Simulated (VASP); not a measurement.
A run of VASP 6.6.1 is set up as follows.

INCAR

```
ALGO = Fast
EDIFF = 1E-6
ENCUT = 520
GGA = CA
ISIF = 2
ISMEAR = 0
LASPH = True
LCHARG = False
LREAL = False
LWAVE = False
NBANDS = 11
NELM = 100
PREC = Accurate
SIGMA = 0.15
```

Contents of KPOINTS:

```
k-points
0
Gamma
  14 14 14
```

File POSCAR:

```
Sr
1.0
   -2.4250000000      2.4250000000      2.4613750000
    2.4250000000     -2.4250000000      2.4613750000
    2.4250000000      2.4250000000     -2.4613750000
Sr
1
Direct
    0.0000000000      0.0000000000      0.0000000000
```

Potentials or basis: VASP PAW LDA potentials, release 64 (Sr_sv).

Launch:

```bash
$ cat potpaw_LDA.64/Sr_sv/POTCAR > POTCAR
$ mpirun -np 1 vasp_std > vasp.out
```

Problem. Predict the band gap on the k mesh.

Solution. Zero (bands 5 and 6 overlap by 0.33 eV).

Problem. Estimate the pressure.

Solution. -1.9 GPa.

Caveat: the cell differs from its parent crystal (strain +0.000 along x and y, +0.015 along z).

Timing: the LDA single point behind this took 81 s of wall time on one MPI rank of Intel Xeon Platinum 8488C (Sapphire Rapids). The host was shared with other jobs, which can slow a run.
